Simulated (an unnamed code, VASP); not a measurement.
# Two plane-wave programs on KCl

The input POSCAR:

```
KCl
1.0
    5.3436721751      0.0000000000      0.0000000000
   -2.6718360875      4.6277558531      0.0000000000
    0.0000000000      0.0000000000      6.2390534000
K Cl
2 2
Direct
    0.3333333333      0.6666666667      0.2500000000
    0.6666666667      0.3333333333      0.7500000000
    0.6666666667      0.3333333333      0.2500000000
    0.3333333333      0.6666666667      0.7500000000
```

File INCAR.step1:

```
SYSTEM = KCl
PREC     = Accurate       ! precision mode
ENCUT    = 520            ! plane-wave cutoff, eV
EDIFF    = 1E-5           ! SCF threshold, eV
ISMEAR   = 0              ! smearing method
SIGMA    = 0.01           ! smearing width, eV
LREAL    = .False.        ! projectors in reciprocal space
LASPH    = .True.         ! aspherical terms in the spheres
NELM     = 80             ! most SCF steps
ALGO     = Normal         ! electronic algorithm
ISIF     = 2              ! what is computed and relaxed
LWAVE    = .True.         ! write WAVECAR
LCHARG   = .False.        ! write CHGCAR
GGA      = PE             ! functional
NBANDS   = 24             ! bands
KPAR     = 2
```

INCAR.step2

```
SYSTEM = KCl
PREC     = Accurate       ! precision mode
ENCUT    = 520            ! plane-wave cutoff, eV
EDIFF    = 1E-6           ! SCF threshold, eV
ISMEAR   = 0              ! smearing method
SIGMA    = 0.01           ! smearing width, eV
LREAL    = .False.        ! projectors in reciprocal space
LASPH    = .True.         ! aspherical terms in the spheres
NELM     = 80             ! most SCF steps
ALGO     = Normal         ! electronic algorithm
ISIF     = 2              ! what is computed and relaxed
LWAVE    = .False.        ! write WAVECAR
LCHARG   = .False.        ! write CHGCAR
GGA      = PE             ! functional
LHFCALC  = .True.         ! exact exchange
AEXX     = 0.15           ! exact-exchange fraction
PRECFOCK = Normal       
ISTART   = 1            
NBANDS   = 24             ! bands
KPAR     = 2
```

The input KPOINTS:

```
regular mesh
0
Gamma
  6 6 2
  0 0 0
```

Input for the unnamed code:

```yaml
crystal:
  lattice:
    - [5.3436721751, 0.0, 0.0]
    - [-2.6718360875, 4.6277558531, 0.0]
    - [0.0, 0.0, 6.2390534]
  atoms:
    - { symbol: K, position: [0.3333333333, 0.6666666667, 0.25] }
    - { symbol: K, position: [0.6666666667, 0.3333333333, 0.75] }
    - { symbol: Cl, position: [0.6666666667, 0.3333333333, 0.25] }
    - { symbol: Cl, position: [0.3333333333, 0.6666666667, 0.75] }
kpoints:
  mp_grid: { grid: [6, 6, 2] }
hamiltonian:
  xc: { exchange: pbe, correlation: pbe, exx: { coeff: 0.15 } }
scf:
  occupations: { method: fixed }
  n_extra_bands: 5
output:
  forces: true
  stress: true
  eigenvalues: true
```

Alike in both runs: task single point; functional PBE-based global hybrid with a share of 0.15 of exact exchange; k mesh 6 × 6 × 2; no spin polarisation.

```csv
,VASP,unnamed code
version,VASP 6.6.1,unnamed code
potentials or method,"VASP PAW PBE potentials, release 64 (K_sv, Cl)",plane waves
plane-wave cutoff (eV),520,420
occupations,"gaussian, width 0.01 eV",fixed
valence electrons in the cell,32,32
```

The unnamed code gave:

```
gap on the k mesh at the Fermi level (eV)                     : 5.96
pressure (GPa)                                                : 0.3
traceless stress, the component that is largest in VASP (GPa) : 0.14
```

Problem. Which values does VASP return?

Solution. gap on the k mesh at the Fermi level (eV): 5.96; pressure (GPa): 0.4; traceless stress, the component that is largest in VASP (GPa): 0.15.

VASP's potentials were made for PBE, not for PBE-based global hybrid. The unnamed code's warnings: stress exchange threshold loose, stress scf threshold loose.

The k mesh is coarse, so the values compare programs but aren't converged.

Cost of the runs:

- unnamed code: 41 s of wall time on 4 threads of an Arm Neoverse N1, started by `dft run input.yaml --threads 4 --pin off --max-ram 3686MiB --backend cpu --events-out ev --progress --plain --runs-dir out`.

Each time is that of a single run on a shared host, so it is rough. A run may also have computed things that aren't shown. The unnamed code was a development build.
